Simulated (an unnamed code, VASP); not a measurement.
# Two plane-wave programs on GaN

```xyz
2
Lattice="0.0000 2.2742 2.2742 2.2742 0.0000 2.2742 2.2742 2.2742 0.0000" Properties=species:S:1:pos:R:3 pbc="T T T"
Ga    0.0000    0.0000    0.0000
N     3.0932    3.0932    2.9614
```

Alike in both runs: task single point; functional PBE; k mesh 10 × 10 × 10; occupations gaussian, width 0.05 eV; no spin polarisation.

```csv
,VASP,unnamed code
version,VASP 6.6.1,unnamed code
potentials or method,"VASP PAW PBE potentials, release 64 (Ga_d, N), cutoff 520 eV","scalar-relativistic, plane waves, PAW"
valence electrons in the cell,18,18
```

VASP gave:

- gap on the k mesh at the Fermi level (eV): 1.17
- least direct gap on the mesh (eV): 1.23
- pressure (GPa): 10.7
- traceless stress, the component that is largest in VASP (GPa): -8.29
- rms of the force components (eV/Å): 1.208

Which values does the unnamed code return?

gap on the k mesh at the Fermi level (eV): 1.17; least direct gap on the mesh (eV): 1.23; pressure (GPa): 11.0; traceless stress, the component that is largest in VASP (GPa): -8.51; rms of the force components (eV/Å): 1.227.

Atom by atom the forces differ by 0.023 eV/Å (rms over components).

How long it took:

- unnamed code: 3.8 s of wall time on 2 threads of an Arm Neoverse V2, started by `dft run input.yaml --threads 2 --pin off --max-ram 5120MiB --backend cpu --events-out ev --progress --plain --runs-dir out`.

Each time is that of a single run on a shared host, so it is rough. A time includes anything else that the run computed. The unnamed code was a development build.
